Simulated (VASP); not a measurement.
# Mg2ZnO3 (P-3m1) in VASP: single point with LDA

Aim: the single point of Mg2ZnO3 with LDA.

Everything below comes from runs of VASP 6.6.1. Logs are shortened: lines on timing, memory, paths and dates and some standing lists are left out, and cuts for length are marked.

## (1) The cell of the first run

It takes space group P-3m1 (No. 164, trigonal). Conventional cell: a = 3.033 Å, b = 3.033 Å, c = 7.403 Å, α = 90.00°, β = 90.00°, γ = 120.00°. Within 2.8 Å of Mg (site symmetry 3m) lie 6 O at 2.12 to 2.14 Å. Zn (site symmetry -3m) has 6 O at 2.17 Å within 2.9 Å. O (site symmetry 3m) has 3 Mg at 2.12 Å and 3 Zn at 2.17 Å within 2.8 Å. O (site symmetry -3m) has 6 Mg at 2.14 Å within 2.8 Å.

## (2) Single point, LDA

INCAR reads:

```
PREC = Accurate
ENCUT = 840
EDIFF = 1E-6
ISMEAR = 0
SIGMA = 0.01
LREAL = F
LASPH = T
NELM = 120
ALGO = Normal
ISIF = 2
LWAVE = F
LCHARG = F
NBANDS = 34
GGA_COMPAT = F
```

KPOINTS reads:

```
Automatic mesh
0
Gamma
  8 8 3
```

POSCAR reads:

```
Mg2ZnO3
1.0
    3.0329990000      0.0000000000      0.0000000000
   -1.5164995000      2.6266541837      0.0000000000
    0.0000000000      0.0000000000      7.4033160000
Mg Zn O
2 1 3
Direct
    0.3333333333      0.6666666667      0.6658000000
    0.6666666667      0.3333333333      0.3342000000
    0.0000000000      0.0000000000      0.0000000000
    0.3333333333      0.6666666667      0.1726190000
    0.6666666667      0.3333333333      0.8273810000
    0.0000000000      0.0000000000      0.5000000000
```

Potentials or basis: VASP PAW LDA potentials, release 64 (Mg_sv, Zn, O).

Launch:

```console
$ cat potpaw_LDA.64/Mg_sv/POTCAR potpaw_LDA.64/Zn/POTCAR potpaw_LDA.64/O/POTCAR > POTCAR
$ mpirun -np 1 vasp_std > vasp.out
```

OUTCAR:

```text
PREC = Accurate
   ENCUT = 840
   EDIFF = 1E-6
   ISMEAR = 0
   LREAL = F
   LASPH = T
   NELM = 120
   ISIF = 2

 ion  position               nearest neighbor table
   1  0.333  0.667  0.666-   5 2.12   5 2.12   5 2.12
   2  0.667  0.333  0.334-   4 2.12   4 2.12   4 2.12
   3  0.000  0.000  0.000-   4 2.17   5 2.17   5 2.17   4 2.17   5 2.17   4 2.17
   4  0.333  0.667  0.173-   2 2.12   2 2.12   2 2.12   3 2.17   3 2.17   3 2.17
   5  0.667  0.333  0.827-   1 2.12   1 2.12   1 2.12   3 2.17   3 2.17   3 2.17
   6  0.000  0.000  0.500-

  LATTYP: Found a hexagonal cell.
 ALAT       =     3.0329990000
 C/A-ratio  =     2.4409226643

  Lattice vectors:

 A1 = (   3.0329990000,   0.0000000000,   0.0000000000)
 A2 = (  -1.5164995000,   2.6266541837,   0.0000000000)
 A3 = (   0.0000000000,   0.0000000000,   7.4033160000)

Analysis of symmetry for initial positions (statically):
=====================================================================
 Subroutine PRICEL returns:
 Original cell was already a primitive cell.

 Routine SETGRP: Setting up the symmetry group for a
 hexagonal supercell.

 Subroutine GETGRP returns: Found 12 space group operations
 (whereof 12 operations were pure point group operations)
 out of a pool of 24 trial point group operations.

The static configuration has the point symmetry D_3d.

Analysis of symmetry for dynamics (positions and initial velocities):
=====================================================================
 Subroutine PRICEL returns:
 Original cell was already a primitive cell.

 Routine SETGRP: Setting up the symmetry group for a
 hexagonal supercell.

 Subroutine GETGRP returns: Found 12 space group operations
 (whereof 12 operations were pure point group operations)
 out of a pool of 24 trial point group operations.

The dynamic configuration has the point symmetry D_3d.

 Subroutine INISYM returns: Found 12 space group operations
 (whereof 12 operations are pure point group operations),
 and found     1 'primitive' translations

----------------------------------------------------------------------------------------

                                     Primitive cell

  volume of cell :      58.9795

  direct lattice vectors                    reciprocal lattice vectors
     3.032999000  0.000000000  0.000000000     0.329706670  0.190356235  0.000000000
    -1.516499500  2.626654184  0.000000000     0.000000000  0.380712469  0.000000000
     0.000000000  0.000000000  7.403316000     0.000000000  0.000000000  0.135074607

  length of vectors
     3.032999000  3.032999000  7.403316000     0.380712469  0.380712469  0.135074607

  position of ions in fractional coordinates (direct lattice)
     0.333333333  0.666666667  0.665800000
     0.666666667  0.333333333  0.334200000
     0.000000000  0.000000000  0.000000000
     0.333333333  0.666666667  0.172619000
     0.666666667  0.333333333  0.827381000
     0.000000000  0.000000000  0.500000000

  ion indices of the primitive-cell ions
   primitive index   ion index
                 1           1
                 2           2
                 3           3
                 4           4
                 5           5
                 6           6

----------------------------------------------------------------------------------------

 KPOINTS: Automatic mesh

Automatic generation of k-mesh.
 Grid dimensions read from file:
 generate k-points for:    8    8    3

 Generating k-lattice:

  Cartesian coordinates                     Fractional coordinates (reciprocal lattice)
     0.041213334  0.023794529  0.000000000     0.125000000  0.000000000  0.000000000
     0.000000000  0.047589059  0.000000000     0.000000000  0.125000000  0.000000000
     0.000000000  0.000000000  0.045024869     0.000000000  0.000000000  0.333333333

  Length of vectors
     0.047589059  0.047589059  0.045024869

  Shift w.r.t. Gamma in fractional coordinates (k-lattice)
     0.000000000  0.000000000  0.000000000

 Subroutine IBZKPT returns following result:
 ===========================================

 Found     25 irreducible k-points:

 Following reciprocal coordinates:
            Coordinates               Weight
  0.000000  0.000000  0.000000      1.000000
  0.125000 -0.000000  0.000000      6.000000
  0.250000 -0.000000  0.000000      6.000000
  0.375000  0.000000  0.000000      6.000000
  0.500000 -0.000000  0.000000      3.000000
  0.125000  0.125000  0.000000      6.000000
[... 16 lines left out ...]
 -0.125000  0.500000  0.333333     12.000000
  0.250000  0.250000  0.333333     12.000000
   k-points           NKPTS =     25   k-points in BZ     NKDIM =     25   number of bands    NBANDS=     34
   number of dos      NEDOS =    301   number of ions     NIONS =      6
   total plane-waves  NPLWV =  63000
   dimension x,y,z NGX =    30 NGY =   30 NGZ =   70
   dimension x,y,z NGXF=    60 NGYF=   60 NGZF=  140
   ions per type =               2   1   3
   NGX,Y,Z   is equivalent  to a cutoff of  16.44, 16.44, 15.72 a.u.
   NGXF,Y,Z  is equivalent  to a cutoff of  32.89, 32.89, 31.44 a.u.
 SYSTEM =  unknown system
   PREC   = accura    normal or accurate (medium, high low for compatibility)
   ISTART =      0    job   : 0-new  1-cont  2-samecut
   ICHARG =      2    charge: 1-file 2-atom 10-const
   ISPIN  =      1    spin polarized calculation?
   LNONCOLLINEAR =      F non collinear calculations
   LSORBIT =      F    spin-orbit coupling
   LASPH  =      T    aspherical Exc in radial PAW
   ENCUT  =  840.0 eV  61.74 Ry    7.86 a.u.   7.17  7.17 17.50*2*pi/ulx,y,z
   NELM   =    120;   NELMIN=  2; NELMDL= -5     # of ELM steps
   EDIFF  = 0.1E-05   stopping-criterion for ELM
   LREAL  =      F    real-space projection
   EDIFFG = 0.1E-04   stopping-criterion for IOM
   NSW    =      0    number of steps for IOM
   IBRION =     -1    ionic relax: 0-MD 1-quasi-New 2-CG
   NFREE  =      0    steps in history (QN), initial steepest desc. (CG)
   ISIF   =      2    stress and relaxation
   ISYM   =      2    0-nonsym 1-usesym 2-fastsym
   POTIM  = 0.5000    time-step for ionic-motion
   TEBEG  =    0.0;   TEEND  =   0.0 temperature during run
   PSTRESS=    0.0 pullay stress
   NELECT =      50.0000    total number of electrons
   NUPDOWN=      -1.0000    fix difference up-down
   EMIN   =  10.00;   EMAX   =-10.00  energy-range for DOS
   EFERMI =   0.00;   METHOD = LEGACY
   ISMEAR =     0;   SIGMA  =   0.01  broadening in eV -4-tet -1-fermi 0-gaus
   EFERMI_NEDOS =   21; number of points for ismear=-14 and -15
   IALGO  =     38    algorithm
   IMIX   =      4    mixing-type and parameters
     AMIX     =   0.40;   BMIX     =  1.00
     AMIX_MAG =   1.60;   BMIX_MAG =  1.00
  volume/ion in A,a.u.               =       9.83        66.34
  Fermi-wavevector in a.u.,A,eV,Ry     =   1.549403  2.927947 32.662815  2.400649
  Thomas-Fermi vector in A             =   2.654215
   LORBIT       =      0    0 simple, 1 ext, 2 COOP (PROOUT), +10 PAW based schemes
   GGA     = CA    functional components
   LHFCALC =     F    Hartree Fock is set to
   AEXX    =    0.0000 exact exchange contribution
   IVDW    =     0    specifies the selected vdW correction
   LEPSILON=     F    determine dielectric tensor
   LRPA    =     F    only Hartree local field effects (RPA)
 non-spin polarized calculation
 Gauss-broadening in eV      SIGMA  =   0.01
  energy-cutoff  :      840.00
  volume of cell :       58.98
 maximum number of plane-waves:      3292
 NGX is ok and might be reduce to    30

 number of electron      49.9999981 magnetization

 Free energy of the ion-electron system (eV)
  ---------------------------------------------------
  ext. energy  EPLUGINS =         0.00000000
  ---------------------------------------------------
  free energy    TOTEN  =       -36.70716695 eV

  energy without entropy =      -36.70716695  energy(sigma->0) =      -36.70716695

 E-fermi :   2.3710     XC(G=0): -12.0424

 val. band max:        2.2784008631   @ k =   0.0000   0.0000   0.3333
 cond. band min:       5.1309307383   @ k =   0.0000   0.0000   0.0000
 fundamental gap:      2.8525298752
 Fermi energy:         2.3709656671

 k-point     1 :       0.0000    0.0000    0.0000
  band No.  band energies     occupation
      1     -69.4863      2.00000
      2     -69.4825      2.00000
      3     -37.0138      2.00000
      4     -36.9754      2.00000
      5     -36.9602      2.00000
      6     -36.9602      2.00000
[... 26 lines left out ...]
     33      17.6102      0.00000
     34      17.6102      0.00000

 k-point     2 :       0.1250   -0.0000    0.0000
  band No.  band energies     occupation
      1     -69.4855      2.00000
      2     -69.4819      2.00000
      3     -37.0112      2.00000
      4     -36.9773      2.00000
      5     -36.9663      2.00000
      6     -36.9636      2.00000
[... 26 lines left out ...]
     33      16.6303      0.00000
     34      16.7245      0.00000

 k-point     3 :       0.2500   -0.0000    0.0000
  band No.  band energies     occupation
      1     -69.4834      2.00000
      2     -69.4805      2.00000
      3     -37.0058      2.00000
      4     -36.9914      2.00000
      5     -36.9812      2.00000
      6     -36.9713      2.00000
[... 26 lines left out ...]
     33      14.8424      0.00000
     34      16.6984      0.00000

 k-point     4 :       0.3750    0.0000    0.0000
  band No.  band energies     occupation
      1     -69.4812      2.00000
      2     -69.4793      2.00000
      3     -37.0125      2.00000
      4     -37.0060      2.00000
      5     -36.9889      2.00000
      6     -36.9733      2.00000
[... 26 lines left out ...]
     33      14.6893      0.00000
     34      16.3357      0.00000

 k-point     5 :       0.5000   -0.0000    0.0000
  band No.  band energies     occupation
      1     -69.4802      2.00000
      2     -69.4790      2.00000
      3     -37.0203      2.00000
      4     -37.0122      2.00000
      5     -36.9864      2.00000
      6     -36.9752      2.00000
[... 621 lines left out ...]
 k-point    22 :       0.3750    0.1250    0.3333
  band No.  band energies     occupation
      1     -69.4802      2.00000
      2     -69.4789      2.00000
      3     -37.0156      2.00000
      4     -37.0085      2.00000
      5     -36.9865      2.00000
      6     -36.9807      2.00000
[... 26 lines left out ...]
     33      14.1926      0.00000
     34      15.4105      0.00000

 k-point    23 :      -0.1250    0.5000    0.3333
  band No.  band energies     occupation
      1     -69.4802      2.00000
      2     -69.4789      2.00000
      3     -37.0156      2.00000
      4     -37.0085      2.00000
      5     -36.9865      2.00000
      6     -36.9807      2.00000
[... 26 lines left out ...]
     33      14.4408      0.00000
     34      15.1559      0.00000

 k-point    24 :       0.2500    0.2500    0.3333
  band No.  band energies     occupation
      1     -69.4802      2.00000
      2     -69.4789      2.00000
      3     -37.0086      2.00000
      4     -37.0046      2.00000
      5     -36.9901      2.00000
      6     -36.9798      2.00000
[... 26 lines left out ...]
     33      14.2502      0.00000
     34      14.8734      0.00000

 [... further k-points ...]

------------------------ aborting loop because EDIFF is reached ----------------------------------------

  FORCE on cell =-STRESS in cart. coord.  units (eV):
  Direction    XX          YY          ZZ          XY          YZ          ZX
  --------------------------------------------------------------------------------------
  -------------------------------------------------------------------------------------
  Total       -4.1131082     -4.1131082     -4.1768328     -0.0000000     -0.0000000      0.0000000
  in kB     -111.7324345   -111.7324345   -113.4635103     -0.0000000     -0.0000000      0.0000000
  external PRESSURE =    -112.3094598 kB  Pullay stress =       0.0000000 kB

 VOLUME and BASIS-vectors are now :
 -----------------------------------------------------------------------------
  energy-cutoff  :      840.00
  volume of cell :       58.98
      direct lattice vectors                 reciprocal lattice vectors
     3.032999000  0.000000000  0.000000000     0.329706670  0.190356235  0.000000000
    -1.516499500  2.626654184  0.000000000     0.000000000  0.380712469  0.000000000
     0.000000000  0.000000000  7.403316000     0.000000000  0.000000000  0.135074607

 POSITION                                       TOTAL-FORCE (eV/Angst)
 -----------------------------------------------------------------------------------
     -0.00000      1.75110      4.92913        -0.000000     -0.000000      0.014170
      1.51650      0.87555      2.47419        -0.000000      0.000000     -0.014170
      0.00000      0.00000      0.00000         0.000000      0.000000      0.000000
     -0.00000      1.75110      1.27795        -0.000000      0.000000     -0.209891
      1.51650      0.87555      6.12536         0.000000     -0.000000      0.209891
      0.00000      0.00000      3.70166         0.000000      0.000000      0.000000
 -----------------------------------------------------------------------------------
    total drift:                               -0.000000      0.000000      0.000000

  FREE ENERGIE OF THE ION-ELECTRON SYSTEM (eV)
  ---------------------------------------------------
  free  energy   TOTEN  =       -36.7071669456 eV

  energy  without entropy=      -36.7071669456  energy(sigma->0) =      -36.70716695
```

It took 83 s on 1 thread of AMD EPYC 7R13 (Zen 3), shared host; peak memory 0.22 GiB.

Results:

```yaml
Free_energy: -36.7072 eV
Pressure: -11.2 GPa
Largest_force: 0.210 eV/Å
Band_gap_on_the_k_mesh: 2.85 eV (least direct gap 2.93 eV)
```

Forces in eV/Å, atoms in the order of the input:
```
Mg   0.000  0.000  0.014
Mg   0.000  0.000 -0.014
Zn   0.000  0.000  0.000
O    0.000  0.000 -0.210
O    0.000  0.000  0.210
O    0.000  0.000  0.000
```

Stress tensor (GPa, compression positive):
```
-11.17   0.00   0.00
  0.00 -11.17   0.00
  0.00   0.00 -11.35
```

Caveat: the cell stands under tension. A k mesh can miss the band edges.
